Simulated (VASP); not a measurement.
# SnO2 (P4_2/mnm) in VASP: single point with r2SCAN

Aim: the single point of SnO2 with r2SCAN.

Program: VASP 6.6.1. These are calculated values, not measurements. Logs are shortened: lines on timing, memory, paths and dates and some standing lists are left out, and cuts for length are marked.

## 1. The cell of the first run

The structure is tetragonal, space group P4_2/mnm (No. 136). Conventional cell: a = 4.618 Å, b = 4.618 Å, c = 3.104 Å, α = 90.00°, β = 90.00°, γ = 90.00°. Sn (site symmetry mmm) has 6 O at 1.99 to 2.01 Å within 2.6 Å. Within 2.6 Å of O (site symmetry m2m) lie 3 Sn at 1.99 to 2.01 Å and 1 O at 2.56 Å.

## 2. Single point, r2SCAN, non-collinear spin, zero start, spin-orbit coupling (strain -3.0%)

POSCAR reads:

```
SnO2
1.0
    4.6177565128      0.0000000000      0.0000000000
    0.0000000000      4.6177565128      0.0000000000
    0.0000000000      0.0000000000      3.1040778629
Sn O
2 4
Direct
    0.0000000000      0.0000000000      0.0000000000
    0.5000000000      0.5000000000      0.5000000000
    0.3041103291      0.3041103291      0.0000000000
    0.1958896709      0.8041103291      0.5000000000
    0.8041103291      0.1958896709      0.5000000000
    0.6958896709      0.6958896709      0.0000000000
```

INCAR.step1 reads:

```
SYSTEM = SnO2
PREC = Accurate ; ENCUT = 520
ISMEAR = 0 ; SIGMA = 0.01
LREAL = .False. ; LASPH = .True.
NELM = 150 ; MAGMOM = 0 0 0 0 0 0 0 0 0 0 0 0 0 0 0 0 0 0
LSORBIT = .True. ; GGA_COMPAT = .False.
NBANDS = 68 ; GGA = PE
ALGO = Normal ; EDIFF = 1E-4
LWAVE = .True. ; LCHARG = .False.
KPAR = 4
```

INCAR.step2 reads:

```
SYSTEM = SnO2
PREC = Accurate ; ENCUT = 520
EDIFF = 1E-6 ; ISMEAR = 0
SIGMA = 0.01 ; LREAL = .False.
LASPH = .True. ; NELM = 150
ALGO = Normal ; ISIF = 2
LWAVE = .False. ; LCHARG = .False.
MAGMOM = 0 0 0 0 0 0 0 0 0 0 0 0 0 0 0 0 0 0 ; LORBIT = 11
LSORBIT = .True. ; GGA_COMPAT = .False.
LORBMOM = .True. ; METAGGA = R2SCAN
LMIXTAU = .True. ; NBANDS = 68
ISTART = 1 ; KPAR = 4
```

KPOINTS reads:

```
regular mesh
0
Gamma
  6 6 8
  0 0 0
```

Potentials or basis: VASP PAW PBE potentials, release 64 (Sn_d, O).

Launch:

```sh
> cat potpaw_PBE.64/Sn_d/POTCAR potpaw_PBE.64/O/POTCAR > POTCAR
> cp INCAR.step1 INCAR
> mpirun -np 4 vasp_ncl > vasp.out
> cp INCAR.step2 INCAR
> mpirun -np 4 vasp_ncl > vasp.out
```

OUTCAR:

```text
SYSTEM = SnO2
   PREC = Accurate
   ENCUT = 520
   EDIFF = 1E-6
   ISMEAR = 0
   LREAL = .False.
   LASPH = .True.
   NELM = 150
   ISIF = 2
   LORBIT = 11
   LSORBIT = .True.
   METAGGA = R2SCAN
   ISTART = 1

 ion  position               nearest neighbor table
   1  0.000  0.000  0.000-   3 1.99   6 1.99   5 2.01   4 2.01   4 2.01   5 2.01   2 3.62   2 3.62
                             2 3.62   2 3.62   2 3.62   2 3.62   2 3.62   2 3.62
   2  0.500  0.500  0.500-   4 1.99   5 1.99   3 2.01   6 2.01   3 2.01   6 2.01   1 3.62   1 3.62
                             1 3.62   1 3.62   1 3.62   1 3.62   1 3.62   1 3.62
   3  0.304  0.304  0.000-   1 1.99   2 2.01   2 2.01
   4  0.196  0.804  0.500-   2 1.99   1 2.01   1 2.01
   5  0.804  0.196  0.500-   2 1.99   1 2.01   1 2.01
   6  0.696  0.696  0.000-   1 1.99   2 2.01   2 2.01

  LATTYP: Found a simple tetragonal cell.
 ALAT       =     4.6177565128
 C/A-ratio  =     0.6722047501

  Lattice vectors:

 A1 = (   4.6177565128,   0.0000000000,   0.0000000000)
 A2 = (   0.0000000000,   4.6177565128,   0.0000000000)
 A3 = (   0.0000000000,   0.0000000000,   3.1040778629)

Analysis of symmetry for initial positions (statically):
=====================================================================
 Subroutine PRICEL returns:
 Original cell was already a primitive cell.

 Routine SETGRP: Setting up the symmetry group for a
 simple tetragonal supercell.

 Subroutine GETGRP returns: Found 16 space group operations
 (whereof  8 operations were pure point group operations)
 out of a pool of 16 trial point group operations.

The static configuration has the point symmetry D_2h.
 The point group associated with its full space group is D_4h.

Analysis of symmetry for dynamics (positions and initial velocities):
=====================================================================
 Subroutine PRICEL returns:
 Original cell was already a primitive cell.

 Routine SETGRP: Setting up the symmetry group for a
 simple tetragonal supercell.

 Subroutine GETGRP returns: Found 16 space group operations
 (whereof  8 operations were pure point group operations)
 out of a pool of 16 trial point group operations.

The dynamic configuration has the point symmetry D_2h.
 The point group associated with its full space group is D_4h.

Analysis of structural, dynamic, and magnetic symmetry:
=====================================================================
 Subroutine PRICEL returns:
 Original cell was already a primitive cell.

 Routine SETGRP: Setting up the symmetry group for a
 simple tetragonal supercell.

 Subroutine GETGRP returns: Found 16 space group operations
 (whereof  8 operations were pure point group operations)
 out of a pool of 16 trial point group operations.

The overall configuration has the point symmetry D_2h.
 The point group associated with its full space group is D_4h.

 Subroutine INISYM returns: Found 16 space group operations
 (whereof  8 operations are pure point group operations),
 and found     1 'primitive' translations

----------------------------------------------------------------------------------------

                                     Primitive cell

  volume of cell :      66.1903

  direct lattice vectors                    reciprocal lattice vectors
     4.617756513  0.000000000  0.000000000     0.216555376  0.000000000  0.000000000
     0.000000000  4.617756513  0.000000000     0.000000000  0.216555376  0.000000000
     0.000000000  0.000000000  3.104077863     0.000000000  0.000000000  0.322156867

  length of vectors
     4.617756513  4.617756513  3.104077863     0.216555376  0.216555376  0.322156867

  position of ions in fractional coordinates (direct lattice)
     0.000000000  0.000000000  0.000000000
     0.500000000  0.500000000  0.500000000
     0.304110329  0.304110329  0.000000000
     0.195889671  0.804110329  0.500000000
     0.804110329  0.195889671  0.500000000
     0.695889671  0.695889671  0.000000000

  ion indices of the primitive-cell ions
   primitive index   ion index
                 1           1
[... 143 lines left out ...]
      6     -14.1520      1.00000
[... 1597 lines left out ...]
     63      18.1668      0.00000
     64      18.1668      0.00000

 [... further k-points ...]

 [bands above 64 left out]

------------------------ aborting loop because EDIFF is reached ----------------------------------------

  FORCE on cell =-STRESS in cart. coord.  units (eV):
  Direction    XX          YY          ZZ          XY          YZ          ZX
  --------------------------------------------------------------------------------------
  -------------------------------------------------------------------------------------
  Total        9.7761474      9.7761474     12.1905335      0.0000000      0.0000000      0.0000000
  in kB      236.6375494    236.6375494    295.0792210      0.0000000      0.0000000      0.0000000
  external PRESSURE =     256.1181066 kB  Pullay stress =       0.0000000 kB

 VOLUME and BASIS-vectors are now :
 -----------------------------------------------------------------------------
  energy-cutoff  :      520.00
  volume of cell :       66.19
      direct lattice vectors                 reciprocal lattice vectors
     4.617756513  0.000000000  0.000000000     0.216555376  0.000000000  0.000000000
     0.000000000  4.617756513  0.000000000     0.000000000  0.216555376  0.000000000
     0.000000000  0.000000000  3.104077863     0.000000000  0.000000000  0.322156867

 POSITION                                       TOTAL-FORCE (eV/Angst)
 -----------------------------------------------------------------------------------
      0.00000      0.00000      0.00000        -0.000000      0.000000     -0.000000
      2.30888      2.30888      1.55204        -0.000000      0.000000     -0.000000
      1.40431      1.40431      0.00000        -0.017285     -0.017285      0.000000
      0.90457      3.71319      1.55204         0.017285     -0.017285     -0.000000
      3.71319      0.90457      1.55204        -0.017285      0.017285      0.000000
      3.21345      3.21345      0.00000         0.017285      0.017285     -0.000000
 -----------------------------------------------------------------------------------
    total drift:                               -0.000000      0.000000      0.000000

  FREE ENERGIE OF THE ION-ELECTRON SYSTEM (eV)
  ---------------------------------------------------
  free  energy   TOTEN  =       -84.1996559223 eV

  energy  without entropy=      -84.1996559223  energy(sigma->0) =      -84.19965592

 orbital moment (x)

 # of ion     p       d       tot
 ----------------------------------------
  1         0.000   0.000   0.000
  2         0.000   0.000   0.000
  3         0.000   0.000   0.000
  4         0.000   0.000   0.000
  5         0.000   0.000   0.000
  6         0.000   0.000   0.000
 ----------------------------------------
            0.000   0.000   0.000

 orbital moment (y)

 # of ion     p       d       tot
 ----------------------------------------
  1         0.000   0.000   0.000
  2         0.000   0.000   0.000
  3         0.000   0.000   0.000
  4         0.000   0.000   0.000
  5         0.000   0.000   0.000
  6         0.000   0.000   0.000
 ----------------------------------------
            0.000   0.000   0.000

 orbital moment (z)

 # of ion     p       d       tot
 ----------------------------------------
  1         0.000   0.000   0.000
  2         0.000   0.000   0.000
  3         0.000   0.000   0.000
  4         0.000   0.000   0.000
  5        -0.000   0.000  -0.000
  6         0.000   0.000   0.000
 ----------------------------------------
            0.000   0.000   0.000

 Spin-Orbit-Coupling matrix elements

 Ion:    1  E_soc:     -0.0692613
 l=   1
     0.0000000    -0.0060769    -0.0060183
    -0.0060769     0.0000000    -0.0060769
    -0.0060183    -0.0060769     0.0000000
 l=   2
     0.0000000    -0.0010717     0.0000000    -0.0010717    -0.0044120
    -0.0010717     0.0000000    -0.0032932    -0.0010857    -0.0011155
     0.0000000    -0.0032932     0.0000000    -0.0032932     0.0000000
    -0.0010717    -0.0010857    -0.0032932     0.0000000    -0.0011155
    -0.0044120    -0.0011155     0.0000000    -0.0011155     0.0000000
 l=   3
     0.0000000     0.0000000     0.0000000     0.0000000     0.0000000     0.0000000     0.0000000
     0.0000000     0.0000000     0.0000000     0.0000000     0.0000000     0.0000000     0.0000000
     0.0000000     0.0000000     0.0000000     0.0000000     0.0000000     0.0000000     0.0000000
     0.0000000     0.0000000     0.0000000     0.0000000     0.0000000     0.0000000     0.0000000
[... 89 lines left out ...]
 l=   2
     0.0000000     0.0000000     0.0000000     0.0000000     0.0000000
     0.0000000     0.0000000     0.0000000     0.0000000     0.0000000
     0.0000000     0.0000000     0.0000000     0.0000000     0.0000000
     0.0000000     0.0000000     0.0000000     0.0000000     0.0000000
     0.0000000     0.0000000     0.0000000     0.0000000     0.0000000
 l=   3
     0.0000000     0.0000000     0.0000000     0.0000000     0.0000000     0.0000000     0.0000000
     0.0000000     0.0000000     0.0000000     0.0000000     0.0000000     0.0000000     0.0000000
     0.0000000     0.0000000     0.0000000     0.0000000     0.0000000     0.0000000     0.0000000
     0.0000000     0.0000000     0.0000000     0.0000000     0.0000000     0.0000000     0.0000000
     0.0000000     0.0000000     0.0000000     0.0000000     0.0000000     0.0000000     0.0000000
     0.0000000     0.0000000     0.0000000     0.0000000     0.0000000     0.0000000     0.0000000
     0.0000000     0.0000000     0.0000000     0.0000000     0.0000000     0.0000000     0.0000000

 total charge

# of ion       s       p       d       tot
------------------------------------------
    1        0.843   1.245  10.496  12.584
    2        0.843   1.245  10.496  12.584
    3        1.565   3.608   0.000   5.173
    4        1.565   3.608   0.000   5.173
    5        1.565   3.608   0.000   5.173
    6        1.565   3.608   0.000   5.173
--------------------------------------------------
tot          7.946  16.921  20.992  45.859

 magnetization (x)

# of ion       s       p       d       tot
------------------------------------------
    1        0.000   0.000   0.000   0.000
    2        0.000   0.000   0.000   0.000
    3        0.000   0.000   0.000   0.000
    4        0.000   0.000   0.000   0.000
    5        0.000   0.000   0.000   0.000
    6        0.000   0.000   0.000   0.000
--------------------------------------------------
tot          0.000   0.000   0.000   0.000

 magnetization (y)

# of ion       s       p       d       tot
------------------------------------------
    1        0.000   0.000   0.000   0.000
    2        0.000   0.000   0.000   0.000
    3        0.000   0.000   0.000   0.000
    4        0.000   0.000   0.000   0.000
    5        0.000   0.000   0.000   0.000
    6        0.000   0.000   0.000   0.000
--------------------------------------------------
tot          0.000   0.000   0.000   0.000

 magnetization (z)

# of ion       s       p       d       tot
------------------------------------------
    1        0.000   0.000  -0.000   0.000
    2        0.000   0.000  -0.000   0.000
    3        0.000   0.000   0.000   0.000
    4        0.000   0.000   0.000   0.000
    5        0.000   0.000   0.000   0.000
    6        0.000   0.000   0.000   0.000
--------------------------------------------------
tot          0.000   0.000  -0.000   0.000
```

Wall time 13 min (4 MPI ranks of Oxide Virtual Turin-like, shared host); peak memory 0.54 GiB.

Results:

* Free energy: -84.1997 eV
* Pressure: 25.6 GPa
* Largest force: 0.024 eV/Å
* Net moment: 0.00 μB per cell
* Valence electrons inside the program's atomic spheres: Sn 12.58; O 5.17

Forces on the atoms (eV/Å):
```
Sn   0.000  0.000  0.000
Sn   0.000  0.000  0.000
O   -0.017 -0.017  0.000
O    0.017 -0.017  0.000
O   -0.017  0.017  0.000
O    0.017  0.017  0.000
```

Moments on the atoms (μB; x, y, z):
```
Sn  0.00 0.00 0.00
Sn  0.00 0.00 0.00
O   0.00 0.00 0.00
O   0.00 0.00 0.00
O   0.00 0.00 0.00
O   0.00 0.00 0.00
```

Caveat: the cell differs from its parent crystal (strain -3.0%); the stress differs along the axes, from 24 to 30 GPa; the structure was generated, so it needn't be the stable form of SnO2; the PAW data sets were made with another functional, which shifts forces and pressure a little.
